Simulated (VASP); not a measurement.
# NiO (F-43m) in VASP: further runs

Aim: see how the results for NiO move with the level of theory and the settings. Levels: PBE, PBEsol-based global hybrid with 25 % exact exchange, B3LYP. Tasks: single point, relaxation of cell and atoms.

Program: VASP 6.6.1. These are calculated values, not measurements. Logs are shortened: lines on timing, memory, paths and dates and some standing lists are left out, and cuts for length are marked.

## Step 1: The cell of the first run

It takes space group F-43m (No. 216, cubic). Conventional cell: a = 4.481 Å, b = 4.481 Å, c = 4.481 Å, α = 90.00°, β = 90.00°, γ = 90.00°. Ni (site symmetry -43m) has 4 O at 1.94 Å within 2.6 Å. Within 2.6 Å of O (site symmetry -43m) lie 4 Ni at 1.94 Å.

## Step 2: Single point, PBE, collinear spin, ferromagnetic start

INCAR reads:

```
  PREC = Accurate
  ENCUT = 1340
  EDIFF = 1E-6
  ISMEAR = -1
  SIGMA = 0.05
  LREAL = F
  LASPH = T
  NELM = 200
  ALGO = Normal
  ISIF = 2
  LWAVE = F
  LCHARG = F
  ISPIN = 2
  MAGMOM = 1 0
  LORBIT = 11
  LMAXMIX = 4
  GGA = PE
  NBANDS = 23
  GGA_COMPAT = F
```

KPOINTS reads:

```
Automatic mesh
0
Gamma
  10 10 10
```

POSCAR reads:

```
NiO
1.0
    0.0000000000      2.2406300000      2.2406300000
    2.2406300000      0.0000000000      2.2406300000
    2.2406300000      2.2406300000      0.0000000000
Ni O
1 1
Direct
    0.0000000000      0.0000000000      0.0000000000
    0.7500000000      0.7500000000      0.7500000000
```

Potentials or basis: VASP PAW PBE potentials, release 64 (Ni_sv_GW, O_h).

Run with:

```bash
> cat potpaw_PBE.64/Ni_sv_GW/POTCAR potpaw_PBE.64/O_h/POTCAR > POTCAR
> mpirun -np 1 vasp_std > vasp.out
```

OUTCAR:

```text
PREC = Accurate
   ENCUT = 1340
   EDIFF = 1E-6
   ISMEAR = -1
   LREAL = F
   LASPH = T
   NELM = 200
   ISIF = 2
   ISPIN = 2
   LORBIT = 11
   GGA = PE

 ion  position               nearest neighbor table
   1  0.000  0.000  0.000-   2 1.94   2 1.94   2 1.94   2 1.94
   2  0.750  0.750  0.750-   1 1.94   1 1.94   1 1.94   1 1.94

  LATTYP: Found a face centered cubic cell.
 ALAT       =     4.4812600000

  Lattice vectors:

 A1 = (   0.0000000000,   2.2406300000,   2.2406300000)
 A2 = (   2.2406300000,   0.0000000000,   2.2406300000)
 A3 = (   2.2406300000,   2.2406300000,   0.0000000000)

Analysis of symmetry for initial positions (statically):
=====================================================================
 Subroutine PRICEL returns:
 Original cell was already a primitive cell.

 Routine SETGRP: Setting up the symmetry group for a
 face centered cubic supercell.

 Subroutine GETGRP returns: Found 24 space group operations
 (whereof 24 operations were pure point group operations)
 out of a pool of 48 trial point group operations.

The static configuration has the point symmetry T_d .

Analysis of symmetry for dynamics (positions and initial velocities):
=====================================================================
 Subroutine PRICEL returns:
 Original cell was already a primitive cell.

 Routine SETGRP: Setting up the symmetry group for a
 face centered cubic supercell.

 Subroutine GETGRP returns: Found 24 space group operations
 (whereof 24 operations were pure point group operations)
 out of a pool of 48 trial point group operations.

The dynamic configuration has the point symmetry T_d .

Analysis of structural, dynamic, and magnetic symmetry:
=====================================================================
 Subroutine PRICEL returns:
 Original cell was already a primitive cell.

 Routine SETGRP: Setting up the symmetry group for a
 face centered cubic supercell.

 Subroutine GETGRP returns: Found 24 space group operations
 (whereof 24 operations were pure point group operations)
 out of a pool of 48 trial point group operations.

The overall configuration has the point symmetry T_d .

 Subroutine INISYM returns: Found 24 space group operations
 (whereof 24 operations are pure point group operations),
 and found     1 'primitive' translations

----------------------------------------------------------------------------------------

                                     Primitive cell

  volume of cell :      22.4978

  direct lattice vectors                    reciprocal lattice vectors
     0.000000000  2.240630000  2.240630000    -0.223151524  0.223151524  0.223151524
     2.240630000  0.000000000  2.240630000     0.223151524 -0.223151524  0.223151524
     2.240630000  2.240630000  0.000000000     0.223151524  0.223151524 -0.223151524

  length of vectors
     3.168729334  3.168729334  3.168729334     0.386509778  0.386509778  0.386509778

  position of ions in fractional coordinates (direct lattice)
     0.000000000  0.000000000  0.000000000
     0.750000000  0.750000000  0.750000000

  ion indices of the primitive-cell ions
   primitive index   ion index
                 1           1
                 2           2

----------------------------------------------------------------------------------------

 KPOINTS: Automatic mesh

Automatic generation of k-mesh.
 Grid dimensions read from file:
 generate k-points for:   10   10   10

 Generating k-lattice:

  Cartesian coordinates                     Fractional coordinates (reciprocal lattice)
    -0.022315152  0.022315152  0.022315152     0.100000000  0.000000000  0.000000000
     0.022315152 -0.022315152  0.022315152     0.000000000  0.100000000  0.000000000
     0.022315152  0.022315152 -0.022315152     0.000000000  0.000000000  0.100000000

  Length of vectors
     0.038650978  0.038650978  0.038650978

  Shift w.r.t. Gamma in fractional coordinates (k-lattice)
     0.000000000  0.000000000  0.000000000

 Subroutine IBZKPT returns following result:
 ===========================================

 Found     47 irreducible k-points:

 Following reciprocal coordinates:
            Coordinates               Weight
  0.000000  0.000000  0.000000      1.000000
  0.100000  0.000000  0.000000      8.000000
  0.200000  0.000000  0.000000      8.000000
  0.300000  0.000000  0.000000      8.000000
  0.400000  0.000000  0.000000      8.000000
  0.500000  0.000000  0.000000      4.000000
[... 16 lines left out ...]
  0.300000  0.300000  0.000000      6.000000
  0.400000  0.300000  0.000000     24.000000
 [... further k-points ...]
   k-points           NKPTS =     47   k-points in BZ     NKDIM =     47   number of bands    NBANDS=     23
   number of dos      NEDOS =    301   number of ions     NIONS =      2
   total plane-waves  NPLWV =  64000
   dimension x,y,z NGX =    40 NGY =   40 NGZ =   40
   dimension x,y,z NGXF=    80 NGYF=   80 NGZF=   80
   ions per type =               1   1
   NGX,Y,Z   is equivalent  to a cutoff of  20.99, 20.99, 20.99 a.u.
   NGXF,Y,Z  is equivalent  to a cutoff of  41.97, 41.97, 41.97 a.u.
 SYSTEM =  unknown system
   PREC   = accura    normal or accurate (medium, high low for compatibility)
   ISTART =      0    job   : 0-new  1-cont  2-samecut
   ICHARG =      2    charge: 1-file 2-atom 10-const
   ISPIN  =      2    spin polarized calculation?
   LNONCOLLINEAR =      F non collinear calculations
   LSORBIT =      F    spin-orbit coupling
   LASPH  =      T    aspherical Exc in radial PAW
   ENCUT  = 1340.0 eV  98.49 Ry    9.92 a.u.   9.46  9.46  9.46*2*pi/ulx,y,z
   NELM   =    200;   NELMIN=  2; NELMDL= -5     # of ELM steps
   EDIFF  = 0.1E-05   stopping-criterion for ELM
   LREAL  =      F    real-space projection
   EDIFFG = 0.1E-04   stopping-criterion for IOM
   NSW    =      0    number of steps for IOM
   IBRION =     -1    ionic relax: 0-MD 1-quasi-New 2-CG
   NFREE  =      0    steps in history (QN), initial steepest desc. (CG)
   ISIF   =      2    stress and relaxation
   ISYM   =      2    0-nonsym 1-usesym 2-fastsym
   POTIM  = 0.5000    time-step for ionic-motion
   TEBEG  =    0.0;   TEEND  =   0.0 temperature during run
   PSTRESS=    0.0 pullay stress
   NELECT =      24.0000    total number of electrons
   NUPDOWN=      -1.0000    fix difference up-down
   EMIN   =  10.00;   EMAX   =-10.00  energy-range for DOS
   EFERMI =   0.00;   METHOD = LEGACY
   ISMEAR =    -1;   SIGMA  =   0.05  broadening in eV -4-tet -1-fermi 0-gaus
   EFERMI_NEDOS =   21; number of points for ismear=-14 and -15
   IALGO  =     38    algorithm
   IMIX   =      4    mixing-type and parameters
     AMIX     =   0.40;   BMIX     =  1.00
     AMIX_MAG =   1.60;   BMIX_MAG =  1.00
  volume/ion in A,a.u.               =      11.25        75.91
  Fermi-wavevector in a.u.,A,eV,Ry     =   1.672753  3.161044 38.070488  2.798102
  Thomas-Fermi vector in A             =   2.757845
   LORBIT       =     11    0 simple, 1 ext, 2 COOP (PROOUT), +10 PAW based schemes
   GGA     = PE    functional components
   LHFCALC =     F    Hartree Fock is set to
   AEXX    =    0.0000 exact exchange contribution
   IVDW    =     0    specifies the selected vdW correction
   LEPSILON=     F    determine dielectric tensor
   LRPA    =     F    only Hartree local field effects (RPA)
 spin polarized calculation
  energy-cutoff  :     1340.00
  volume of cell :       22.50
 maximum number of plane-waves:      2533
 NGX is ok and might be reduce to    40

 number of electron      23.9999999 magnetization       1.9357538

 Free energy of the ion-electron system (eV)
  ---------------------------------------------------
  ext. energy  EPLUGINS =         0.00000000
  ---------------------------------------------------
  free energy    TOTEN  =       -12.56726694 eV

  energy without entropy =      -12.55186694  energy(sigma->0) =      -12.55956694

 E-fermi :   5.2423     XC(G=0): -11.5433

 val. band max:        5.2416286146   @ k =   0.4000   0.2000   0.1000
 cond. band min:       5.2453596477   @ k =   0.5000   0.4000   0.0000
 fundamental gap:      0.0037310332
 Fermi energy:         5.2423454658

 spin component 1

 k-point     1 :       0.0000    0.0000    0.0000
  band No.  band energies     occupation
      1     -99.3952      1.00000
      2     -59.7669      1.00000
      3     -59.7669      1.00000
      4     -59.7669      1.00000
      5     -14.7826      1.00000
      6      -0.8143      1.00000
[... 15 lines left out ...]
     22      28.0872      0.00000
     23      28.0872      0.00000

 k-point     2 :       0.1000    0.0000    0.0000
  band No.  band energies     occupation
      1     -99.3952      1.00000
      2     -59.7681      1.00000
      3     -59.7671      1.00000
      4     -59.7671      1.00000
      5     -14.7224      1.00000
      6      -0.9606      1.00000
[... 15 lines left out ...]
     22      29.2788      0.00000
     23      29.2788      0.00000

 k-point     3 :       0.2000    0.0000    0.0000
  band No.  band energies     occupation
      1     -99.3949      1.00000
      2     -59.7714      1.00000
      3     -59.7676      1.00000
      4     -59.7676      1.00000
      5     -14.5622      1.00000
      6      -1.2729      1.00000
[... 15 lines left out ...]
     22      31.2005      0.00000
     23      31.2005      0.00000
[... 495 lines left out ...]
 k-point    23 :       0.3000    0.3000    0.0000
  band No.  band energies     occupation
      1     -99.3945      1.00000
      2     -59.7754      1.00000
      3     -59.7702      1.00000
      4     -59.7702      1.00000
      5     -14.2259      1.00000
      6      -1.7177      1.00000
[... 15 lines left out ...]
     22      32.3585      0.00000
     23      33.8140      0.00000

 k-point    24 :       0.4000    0.3000    0.0000
  band No.  band energies     occupation
      1     -99.3943      1.00000
      2     -59.7772      1.00000
      3     -59.7712      1.00000
      4     -59.7708      1.00000
      5     -14.0961      1.00000
      6      -1.7472      1.00000
[... 15 lines left out ...]
     22      34.0217      0.00000
     23      34.4447      0.00000

 [... further k-points ...]

 spin component 2

 k-point     1 :       0.0000    0.0000    0.0000
  band No.  band energies     occupation
      1     -97.5200      1.00000
      2     -57.9410      1.00000
      3     -57.9410      1.00000
      4     -57.9410      1.00000
      5     -14.1870      1.00000
      6       0.1984      1.00000
[... 15 lines left out ...]
     22      28.3482      0.00000
     23      28.3482      0.00000

 k-point     2 :       0.1000    0.0000    0.0000
  band No.  band energies     occupation
      1     -97.5199      1.00000
      2     -57.9424      1.00000
      3     -57.9412      1.00000
      4     -57.9412      1.00000
      5     -14.1227      1.00000
      6      -0.0217      1.00000
[... 15 lines left out ...]
     22      29.5575      0.00000
     23      29.5575      0.00000

 k-point     3 :       0.2000    0.0000    0.0000
  band No.  band energies     occupation
      1     -97.5196      1.00000
      2     -57.9461      1.00000
      3     -57.9418      1.00000
      4     -57.9418      1.00000
      5     -13.9511      1.00000
      6      -0.4875      1.00000
[... 15 lines left out ...]
     22      31.5093      0.00000
     23      31.5093      0.00000
[... 495 lines left out ...]
 k-point    23 :       0.3000    0.3000    0.0000
  band No.  band energies     occupation
      1     -97.5191      1.00000
      2     -57.9505      1.00000
      3     -57.9447      1.00000
      4     -57.9447      1.00000
      5     -13.5897      1.00000
      6      -1.0723      1.00000
[... 15 lines left out ...]
     22      32.6229      0.00000
     23      34.0007      0.00000

 k-point    24 :       0.4000    0.3000    0.0000
  band No.  band energies     occupation
      1     -97.5189      1.00000
      2     -57.9525      1.00000
      3     -57.9458      1.00000
      4     -57.9454      1.00000
      5     -13.4493      1.00000
      6      -1.1588      1.00000
[... 15 lines left out ...]
     22      34.3146      0.00000
     23      34.7593      0.00000

 [... further k-points ...]

------------------------ aborting loop because EDIFF is reached ----------------------------------------

  FORCE on cell =-STRESS in cart. coord.  units (eV):
  Direction    XX          YY          ZZ          XY          YZ          ZX
  --------------------------------------------------------------------------------------
  -------------------------------------------------------------------------------------
  Total        0.0769983      0.0769983      0.0769983      0.0000000      0.0000000     -0.0000000
  in kB        5.4834186      5.4834186      5.4834186      0.0000000      0.0000000     -0.0000000
  external PRESSURE =       5.4834186 kB  Pullay stress =       0.0000000 kB

 VOLUME and BASIS-vectors are now :
 -----------------------------------------------------------------------------
  energy-cutoff  :     1340.00
  volume of cell :       22.50
      direct lattice vectors                 reciprocal lattice vectors
     0.000000000  2.240630000  2.240630000    -0.223151524  0.223151524  0.223151524
     2.240630000  0.000000000  2.240630000     0.223151524 -0.223151524  0.223151524
     2.240630000  2.240630000  0.000000000     0.223151524  0.223151524 -0.223151524

 POSITION                                       TOTAL-FORCE (eV/Angst)
 -----------------------------------------------------------------------------------
      0.00000      0.00000      0.00000        -0.000000      0.000000     -0.000000
      3.36095      3.36095      3.36095         0.000000     -0.000000      0.000000
 -----------------------------------------------------------------------------------
    total drift:                                0.000000      0.000000      0.000000

  FREE ENERGIE OF THE ION-ELECTRON SYSTEM (eV)
  ---------------------------------------------------
  free  energy   TOTEN  =       -12.5672669381 eV

  energy  without entropy=      -12.5518669424  energy(sigma->0) =      -12.55956694

 total charge

# of ion       s       p       d       f       tot
--------------------------------------------------
    1        2.175   6.260   7.755   0.010  16.200
    2        1.038   2.300   0.000   0.000   3.338
--------------------------------------------------
tot          3.213   8.560   7.755   0.010  19.538

 magnetization (x)

# of ion       s       p       d       f       tot
--------------------------------------------------
    1        0.004   0.029   1.497   0.001   1.531
    2        0.017   0.257   0.000   0.000   0.274
--------------------------------------------------
tot          0.021   0.286   1.497   0.001   1.804
```

Run time: 4.5 min. Hardware: 1 thread of Intel Xeon Platinum 8488C (Sapphire Rapids), shared host; peak memory 0.42 GiB.

Results:

```yaml
Free_energy: -12.5673 eV
Pressure: 0.5 GPa
Net_moment: 1.94 μB per cell
Site_moments: Ni +1.53; O +0.27 μB
Valence_electrons_inside_the_program's_atomic_spheres: Ni 16.20; O 3.34
```

Levels at points of the mesh, in eV from the Fermi level:
Spin up:
| k point | band 11 | band 12 | band 13 | band 14 | band 15 | band 16 |
| --- | --- | --- | --- | --- | --- | --- |
| (0.00, 0.00, 0.00) | 0.12 | 0.12 | 0.12 | 0.35 | 14.20 | 14.20 |
| (0.50, 0.00, 0.00) | -2.39 | -0.70 | -0.70 | 5.77 | 7.23 | 13.70 |
| (0.50, 0.50, 0.00) | -1.91 | -1.91 | -1.79 | 5.31 | 9.87 | 11.10 |
Spin down:
```tsv
k point	band 7	band 8	band 9	band 10	band 11	band 12	band 13	band 14	band 15	band 16
(0.00, 0.00, 0.00)	-5.04	-5.04	-1.38	-1.38	0.64	1.76	1.77	1.77	14.46	14.46
(0.50, 0.00, 0.00)	-4.80	-4.80	-1.17	-1.17	-0.74	0.85	0.85	6.08	7.74	14.03
(0.50, 0.50, 0.00)	-4.46	-4.46	-1.55	-1.07	-0.77	-0.09	-0.09	5.81	10.51	11.35
```

Caveat: a cell with one magnetic atom can't hold antiferromagnetic order, which such compounds often take; semilocal functionals often make such compounds metallic where correlation or magnetic order opens a gap, which also shifts bond lengths. With open d or f shells a metallic result of PBE can be an artefact of self-interaction; +U or a hybrid may open a gap.

(Continued in part 2 of 3.)
